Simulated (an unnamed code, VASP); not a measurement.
# Two plane-wave programs on PbO2

```
Pb O
1.0
     0.00000    2.55533    2.55533
     2.55533    0.00000    2.55533
     2.55533    2.55533    0.00000
Pb O
1 2
Direct
  0.00000 0.00000 0.00000
  0.25000 0.25000 0.25000
  0.75000 0.75000 0.75000
```

Alike in both runs: task relaxation of cell and atoms; functional PBE; k mesh 11 × 11 × 11; occupations fermi-dirac, width 0.08 eV; no spin polarisation.

```csv
,VASP,unnamed code
version,VASP 6.6.1,unnamed code
potentials or method,"VASP PAW PBE potentials, release 64 (Pb_d, O)","PAW with the unnamed code's default frozen-core files, scalar-relativistic"
plane-wave cutoff (eV),600,420
valence electrons in the cell,26,26
```

```csv
,VASP,unnamed code,unnamed code less VASP
relaxed volume (Å³/atom),13.19,13.18,-0.016
relaxed cell length with the largest relative difference (Å),3.825,3.824,-0.0016
```

Spin-orbit coupling is off throughout. Noted on VASP's run: the volume moved by over 15 %.

How long it took:

- unnamed code: 16 s of wall time on 1 thread (processor not recorded), started by `dft run input.yaml --threads 1 --pin off --max-ram 3072MiB --backend cpu --events-out ev --progress --plain --runs-dir out`.

Each time is that of a single run on a shared host, so it is rough. The unnamed code's time covers its whole relaxation, of 8 steps. The unnamed code was a development build.
